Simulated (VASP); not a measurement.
# Rh (Fm-3m) in VASP: settings compared

The runs below take Rh through electric field gradients, with PBE, LDA.

Program: VASP 6.6.1. These are calculated values, not measurements. Logs are shortened: lines on timing, memory, paths and dates and some standing lists are left out, and cuts for length are marked.

## (1) The cell of the first run

Symmetry: Fm-3m, No. 225, cubic system. The conventional cell has a = 3.831 Å, b = 3.831 Å, c = 3.831 Å, α = 90.00°, β = 90.00°, γ = 90.00°. Within 3.6 Å of Rh (site symmetry m-3m) lie 12 Rh at 2.71 Å.

## (2) Electric field gradients, PBE

File INCAR:

```
  ALGO = Normal
  EDIFF = 1E-8
  ENCUT = 520
  GGA = PE
  ISIF = 2
  ISMEAR = -1
  LASPH = T
  LCHARG = F
  LEFG = T
  LREAL = F
  LWAVE = F
  NBANDS = 14
  NELM = 60
  PREC = Accurate
  SIGMA = 0.05
```

File KPOINTS:

```
k-points
0
Gamma
  16 16 16
```

File POSCAR:

```
Rh
1.0
    0.0000000000      1.9152881739      1.9152881739
    1.9152881739      0.0000000000      1.9152881739
    1.9152881739      1.9152881739      0.0000000000
Rh
1
Direct
    0.0000000000      0.0000000000      0.0000000000
```

Potentials or basis: VASP PAW PBE potentials, release 64 (Rh_pv).

Run with:

```console
cat potpaw_PBE.64/Rh_pv/POTCAR > POTCAR
mpirun -np 1 vasp_std > vasp.out
```

OUTCAR:

```text
EDIFF = 1E-8
   ENCUT = 520
   GGA = PE
   ISIF = 2
   ISMEAR = -1
   LASPH = T
   LREAL = F
   NELM = 60
   PREC = Accurate

 ion  position               nearest neighbor table
   1  0.000  0.000  0.000-

  LATTYP: Found a face centered cubic cell.
 ALAT       =     3.8305763478

  Lattice vectors:

 A1 = (   0.0000000000,   1.9152881739,   1.9152881739)
 A2 = (   1.9152881739,   0.0000000000,   1.9152881739)
 A3 = (   1.9152881739,   1.9152881739,   0.0000000000)

Analysis of symmetry for initial positions (statically):
=====================================================================
 Subroutine PRICEL returns:
 Original cell was already a primitive cell.

 Routine SETGRP: Setting up the symmetry group for a
 face centered cubic supercell.

 Subroutine GETGRP returns: Found 48 space group operations
 (whereof 48 operations were pure point group operations)
 out of a pool of 48 trial point group operations.

The static configuration has the point symmetry O_h .

Analysis of symmetry for dynamics (positions and initial velocities):
=====================================================================
 Subroutine PRICEL returns:
 Original cell was already a primitive cell.

 Routine SETGRP: Setting up the symmetry group for a
 face centered cubic supercell.

 Subroutine GETGRP returns: Found 48 space group operations
 (whereof 48 operations were pure point group operations)
 out of a pool of 48 trial point group operations.

The dynamic configuration has the point symmetry O_h .

 Subroutine INISYM returns: Found 48 space group operations
 (whereof 48 operations are pure point group operations),
 and found     1 'primitive' translations

----------------------------------------------------------------------------------------

                                     Primitive cell

  volume of cell :      14.0518

  direct lattice vectors                    reciprocal lattice vectors
     0.000000000  1.915288174  1.915288174    -0.261057321  0.261057321  0.261057321
     1.915288174  0.000000000  1.915288174     0.261057321 -0.261057321  0.261057321
     1.915288174  1.915288174  0.000000000     0.261057321  0.261057321 -0.261057321

  length of vectors
     2.708626511  2.708626511  2.708626511     0.452164544  0.452164544  0.452164544

  position of ions in fractional coordinates (direct lattice)
     0.000000000  0.000000000  0.000000000

  ion indices of the primitive-cell ions
   primitive index   ion index
                 1           1

----------------------------------------------------------------------------------------

 KPOINTS: k-points

Automatic generation of k-mesh.
 Grid dimensions read from file:
 generate k-points for:   16   16   16

 Generating k-lattice:

  Cartesian coordinates                     Fractional coordinates (reciprocal lattice)
    -0.016316083  0.016316083  0.016316083     0.062500000  0.000000000  0.000000000
     0.016316083 -0.016316083  0.016316083     0.000000000  0.062500000  0.000000000
     0.016316083  0.016316083 -0.016316083     0.000000000  0.000000000  0.062500000

  Length of vectors
     0.028260284  0.028260284  0.028260284

  Shift w.r.t. Gamma in fractional coordinates (k-lattice)
     0.000000000  0.000000000  0.000000000

 Subroutine IBZKPT returns following result:
 ===========================================

 Found    145 irreducible k-points:

 Following reciprocal coordinates:
            Coordinates               Weight
  0.000000  0.000000  0.000000      1.000000
  0.062500  0.000000  0.000000      8.000000
  0.125000  0.000000  0.000000      8.000000
  0.187500  0.000000  0.000000      8.000000
  0.250000  0.000000  0.000000      8.000000
  0.312500  0.000000  0.000000      8.000000
[... 16 lines left out ...]
 -0.125000  0.062500  0.000000     24.000000
 -0.062500  0.062500  0.000000     12.000000
 [... further k-points ...]
   k-points           NKPTS =    145   k-points in BZ     NKDIM =    145   number of bands    NBANDS=     14
   number of dos      NEDOS =    301   number of ions     NIONS =      1
   total plane-waves  NPLWV =   8000
   dimension x,y,z NGX =    20 NGY =   20 NGZ =   20
   dimension x,y,z NGXF=    40 NGYF=   40 NGZF=   40
   ions per type =               1
   NGX,Y,Z   is equivalent  to a cutoff of  12.28, 12.28, 12.28 a.u.
   NGXF,Y,Z  is equivalent  to a cutoff of  24.55, 24.55, 24.55 a.u.
 SYSTEM =  unknown system
   PREC   = accura    normal or accurate (medium, high low for compatibility)
   ISTART =      0    job   : 0-new  1-cont  2-samecut
   ICHARG =      2    charge: 1-file 2-atom 10-const
   ISPIN  =      1    spin polarized calculation?
   LNONCOLLINEAR =      F non collinear calculations
   LSORBIT =      F    spin-orbit coupling
   LASPH  =      T    aspherical Exc in radial PAW
   ENCUT  =  520.0 eV  38.22 Ry    6.18 a.u.   5.04  5.04  5.04*2*pi/ulx,y,z
   NELM   =     60;   NELMIN=  2; NELMDL= -5     # of ELM steps
   EDIFF  = 0.1E-07   stopping-criterion for ELM
   LREAL  =      F    real-space projection
   EDIFFG = 0.1E-06   stopping-criterion for IOM
   NSW    =      0    number of steps for IOM
   IBRION =     -1    ionic relax: 0-MD 1-quasi-New 2-CG
   NFREE  =      0    steps in history (QN), initial steepest desc. (CG)
   ISIF   =      2    stress and relaxation
   ISYM   =      2    0-nonsym 1-usesym 2-fastsym
   POTIM  = 0.5000    time-step for ionic-motion
   TEBEG  =    0.0;   TEEND  =   0.0 temperature during run
   PSTRESS=    0.0 pullay stress
   NELECT =      15.0000    total number of electrons
   NUPDOWN=      -1.0000    fix difference up-down
   EMIN   =  10.00;   EMAX   =-10.00  energy-range for DOS
   EFERMI =   0.00;   METHOD = LEGACY
   ISMEAR =    -1;   SIGMA  =   0.05  broadening in eV -4-tet -1-fermi 0-gaus
   EFERMI_NEDOS =   21; number of points for ismear=-14 and -15
   IALGO  =     38    algorithm
   IMIX   =      4    mixing-type and parameters
     AMIX     =   0.40;   BMIX     =  1.00
     AMIX_MAG =   1.60;   BMIX_MAG =  1.00
  volume/ion in A,a.u.               =      14.05        94.83
  Fermi-wavevector in a.u.,A,eV,Ry     =   1.673123  3.161743 38.087327  2.799340
  Thomas-Fermi vector in A             =   2.758149
   LORBIT       =      0    0 simple, 1 ext, 2 COOP (PROOUT), +10 PAW based schemes
   GGA     = PE    functional components
   LHFCALC =     F    Hartree Fock is set to
   AEXX    =    0.0000 exact exchange contribution
   IVDW    =     0    specifies the selected vdW correction
   LEPSILON=     F    determine dielectric tensor
   LRPA    =     F    only Hartree local field effects (RPA)
 non-spin polarized calculation
  energy-cutoff  :      520.00
  volume of cell :       14.05
 maximum number of plane-waves:       391
   NGX =  9   NGY =  9   NGZ =  9

 number of electron      15.0000003 magnetization

 Free energy of the ion-electron system (eV)
  ---------------------------------------------------
  ext. energy  EPLUGINS =         0.00000000
  ---------------------------------------------------
  free energy    TOTEN  =        -7.26402262 eV

  energy without entropy =       -7.25159392  energy(sigma->0) =       -7.25780827

 E-fermi :  11.4985     XC(G=0): -13.8909

 val. band max:       11.4955998815   @ k =  -0.3750   0.2500   0.0000
 cond. band min:      11.4999825015   @ k =  -0.3750   0.0625   0.0000
 fundamental gap:      0.0043826200
 Fermi energy:        11.4984654519

 k-point     1 :       0.0000    0.0000    0.0000
  band No.  band energies     occupation
      1     -34.8313      2.00000
      2     -34.8313      2.00000
      3     -34.8313      2.00000
      4       3.7093      2.00000
      5       8.5345      2.00000
      6       8.5345      2.00000
      7       8.5345      2.00000
      8      10.5496      2.00000
      9      10.5496      2.00000
     10      27.5169      0.00000
     11      32.1086      0.00000
     12      32.8546      0.00000
     13      32.8546      0.00000
     14      32.8546      0.00000

 k-point     2 :       0.0625    0.0000    0.0000
  band No.  band energies     occupation
      1     -34.8580      2.00000
      2     -34.8349      2.00000
      3     -34.8349      2.00000
      4       3.8635      2.00000
      5       8.4676      2.00000
      6       8.5940      2.00000
      7       8.5940      2.00000
      8      10.5169      2.00000
      9      10.5169      2.00000
     10      27.7348      0.00000
[... 362 lines left out ...]
 k-point    24 :      -0.0625    0.0625    0.0000
  band No.  band energies     occupation
      1     -34.8954      2.00000
      2     -34.8508      2.00000
      3     -34.8364      2.00000
      4       4.1132      2.00000
      5       8.3421      2.00000
      6       8.6759      2.00000
      7       8.7217      2.00000
      8      10.3705      2.00000
      9      10.5745      2.00000
     10      28.0722      0.00000
     11      31.1668      0.00000
     12      32.1094      0.00000
     13      32.8787      0.00000
     14      33.6891      0.00000

 [... further k-points ...]

------------------------ aborting loop because EDIFF is reached ----------------------------------------

  FORCE on cell =-STRESS in cart. coord.  units (eV):
  Direction    XX          YY          ZZ          XY          YZ          ZX
  --------------------------------------------------------------------------------------
  -------------------------------------------------------------------------------------
  Total        0.0029926      0.0029926      0.0029926      0.0000000     -0.0000000     -0.0000000
  in kB        0.3412112      0.3412112      0.3412112      0.0000000     -0.0000000     -0.0000000
  external PRESSURE =       0.3412112 kB  Pullay stress =       0.0000000 kB

 VOLUME and BASIS-vectors are now :
 -----------------------------------------------------------------------------
  energy-cutoff  :      520.00
  volume of cell :       14.05
      direct lattice vectors                 reciprocal lattice vectors
     0.000000000  1.915288174  1.915288174    -0.261057321  0.261057321  0.261057321
     1.915288174  0.000000000  1.915288174     0.261057321 -0.261057321  0.261057321
     1.915288174  1.915288174  0.000000000     0.261057321  0.261057321 -0.261057321

 POSITION                                       TOTAL-FORCE (eV/Angst)
 -----------------------------------------------------------------------------------
      0.00000      0.00000      0.00000         0.000000     -0.000000      0.000000
 -----------------------------------------------------------------------------------
    total drift:                                0.000000      0.000000      0.000000

  FREE ENERGIE OF THE ION-ELECTRON SYSTEM (eV)
  ---------------------------------------------------
  free  energy   TOTEN  =        -7.2640226164 eV

  energy  without entropy=       -7.2515939178  energy(sigma->0) =       -7.25780827

 Electric field gradients (V/A^2)
---------------------------------------------------------------------
 ion       V_xx      V_yy      V_zz      V_xy      V_xz      V_yz
---------------------------------------------------------------------
   1      -0.000    -0.000     0.000     0.000     0.000     0.000
---------------------------------------------------------------------

 Electric field gradients after diagonalization (V/A^2)
 (convention: |V_zz| > |V_xx| > |V_yy|)
----------------------------------------------------------------------
 ion       V_xx      V_yy      V_zz     asymmetry (V_yy - V_xx)/ V_zz
----------------------------------------------------------------------
   1      -0.000    -0.000     0.000       0.000
----------------------------------------------------------------------

           NMR quadrupolar parameters

 Cq : quadrupolar parameter    Cq=e*Q*V_zz/h
 eta: asymmetry parameters     (V_yy - V_xx)/ V_zz
 Q  : nuclear electric quadrupole moment in mb (millibarn)
----------------------------------------------------------------------
 ion       Cq(MHz)       eta       Q (mb)
----------------------------------------------------------------------
   1       0.000       0.000       1.000
----------------------------------------------------------------------
```

It took 21 s on 1 thread of Intel Xeon Platinum 8259CL at 2.50GHz (Skylake/Cascade Lake), shared host; peak memory 0.14 GiB.

What came out:

| Item | Value |
| --- | --- |
| Free energy | -7.2640 eV |
| Pressure | 0.0 GPa |

Levels at points of the mesh, in eV from the Fermi level:
| k point | band 5 | band 6 | band 7 | band 8 | band 9 | band 10 |
| --- | --- | --- | --- | --- | --- | --- |
| (0.00, 0.00, 0.00) | -2.96 | -2.96 | -2.96 | -0.95 | -0.95 | 16.02 |
| (0.50, 0.00, 0.00) | -3.04 | -3.04 | 0.56 | 0.56 | 0.77 | 8.43 |
| (0.50, 0.50, 0.00) | -5.74 | 0.53 | 0.96 | 0.96 | 3.25 | 12.01 |

Caveat: without QUAD_EFG the Cq values of the log hold for a quadrupole moment of 1 mb, not for the nuclei.

## (3) Electric field gradients, LDA

File INCAR:

```
SYSTEM = Rh
PREC = Accurate ; ENCUT = 520
EDIFF = 1E-8 ; ISMEAR = -1
SIGMA = 0.05 ; LREAL = .False.
LASPH = .True. ; NELM = 100
ALGO = Normal ; ISIF = 2
LWAVE = .False. ; LCHARG = .False.
GGA = CA ; LEFG = .True.
NBANDS = 14
```

File KPOINTS:

```
Automatic mesh
0
Gamma
  16 16 16
  0 0 0
```

POSCAR is that of step 2.

Potentials or basis: VASP PAW LDA potentials, release 64 (Rh_pv).

Run with:

```console
cat potpaw_LDA.64/Rh_pv/POTCAR > POTCAR
mpirun -np 1 vasp_std > vasp.out
```

OUTCAR:

```text
SYSTEM = Rh
   PREC = Accurate
   ENCUT = 520
   EDIFF = 1E-8
   ISMEAR = -1
   LREAL = .False.
   LASPH = .True.
   NELM = 100
   ISIF = 2
   GGA = CA

 ion  position               nearest neighbor table
   1  0.000  0.000  0.000-

  LATTYP: Found a face centered cubic cell.
 ALAT       =     3.8305763478

  Lattice vectors:

 A1 = (   0.0000000000,   1.9152881739,   1.9152881739)
 A2 = (   1.9152881739,   0.0000000000,   1.9152881739)
 A3 = (   1.9152881739,   1.9152881739,   0.0000000000)

[... 611 lines left out ...]
    total drift:                                0.000000      0.000000      0.000000

  FREE ENERGIE OF THE ION-ELECTRON SYSTEM (eV)
  ---------------------------------------------------
  free  energy   TOTEN  =        -8.6480932570 eV

  energy  without entropy=       -8.6357150709  energy(sigma->0) =       -8.64190416

 Electric field gradients (V/A^2)
---------------------------------------------------------------------
 ion       V_xx      V_yy      V_zz      V_xy      V_xz      V_yz
---------------------------------------------------------------------
   1      -0.000    -0.000     0.000     0.000     0.000     0.000
---------------------------------------------------------------------

 Electric field gradients after diagonalization (V/A^2)
 (convention: |V_zz| > |V_xx| > |V_yy|)
----------------------------------------------------------------------
 ion       V_xx      V_yy      V_zz     asymmetry (V_yy - V_xx)/ V_zz
----------------------------------------------------------------------
   1      -0.000    -0.000     0.000       0.000
----------------------------------------------------------------------

           NMR quadrupolar parameters

 Cq : quadrupolar parameter    Cq=e*Q*V_zz/h
 eta: asymmetry parameters     (V_yy - V_xx)/ V_zz
 Q  : nuclear electric quadrupole moment in mb (millibarn)
----------------------------------------------------------------------
 ion       Cq(MHz)       eta       Q (mb)
----------------------------------------------------------------------
   1       0.000       0.000       1.000
----------------------------------------------------------------------
```

stdout:

```text
POSCAR found type information on POSCAR Rh
 POSCAR found :  1 types and       1 ions
 scaLAPACK will be used
 LDA part: xc-table for (Slater(with rela. corr.)+CA(PZ))
 , standard interpolation
 POSCAR, INCAR and KPOINTS ok, starting setup
 FFT: planning ... GRIDC
 FFT: planning ... GRID_SOFT
 FFT: planning ... GRID
 WAVECAR not read
 entering main loop
ion   1
```

Wall time 17 s (1 thread of Intel Xeon Platinum 8259CL at 2.50GHz (Skylake/Cascade Lake), shared host); peak memory 0.13 GiB.

What came out:

* Free energy: -8.6481 eV
* Pressure: -15.7 GPa

Caveat: without QUAD_EFG the Cq values of the log hold for a quadrupole moment of 1 mb, not for the nuclei.
